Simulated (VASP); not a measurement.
Input of a VASP 6.6.1 run:

Contents of INCAR:

```
ALGO = Normal ; EDIFF = 1E-6
ENCUT = 600 ; GGA = PE
GGA_COMPAT = F ; ISIF = 2
ISMEAR = 0 ; LASPH = T
LCHARG = T ; LELF = T
LREAL = F ; LVHAR = T
LWAVE = F ; NBANDS = 28
NELM = 120 ; PREC = Accurate
SIGMA = 0.1
```

The input KPOINTS:

```
k-points
0
Gamma
  4 4 4
```

Contents of POSCAR:

```
TaF4
1.0
    4.2063901000      0.0000000000      0.0000000000
    0.0000000000      4.2063901000      0.0000000000
    0.0000000000      0.0000000000      5.9487339200
Ta F
1 4
Direct
    0.0000000000      0.0000000000      0.0000000000
    0.5000000000      0.0000000000      0.2500000000
    0.0000000000      0.5000000000      0.7500000000
    0.5000000000      0.0000000000      0.7500000000
    0.0000000000      0.5000000000      0.2500000000
```

Potentials or basis: VASP PAW PBE potentials, release 64 (Ta_pv, F).

The run is started by

```console
$ cat potpaw_PBE.64/Ta_pv/POTCAR potpaw_PBE.64/F/POTCAR > POTCAR
$ mpirun -np 1 vasp_std > vasp.out
```

Q: Estimate the largest force.

A: 3.010 eV/Å.

Q: Predict the pressure.

A: -25.2 GPa.

Q: What does it give for the band gap on the k mesh?

A: Zero (an odd number of electrons rules out a gap without spin polarisation).

Stress tensor (GPa, compression positive):
```
-24.40   0.00   0.00
  0.00 -24.40   0.00
  0.00   0.00 -26.82
```

Caveat: the k points lie up to 0.37 Å⁻¹ apart, too coarse for converged energies and pressures of a metal; the cell differs from its parent crystal (atoms taken out); spin-orbit coupling is left out, which moves the levels of the heavy elements; an odd number of electrons without spin polarisation forces a metal; a magnetic or distorted state may lie lower.

Cost: the PBE single point behind this (5 atoms in its input) took 62 s of wall time on one MPI rank of Intel Xeon (Emerald Rapids). The host was shared with other jobs.
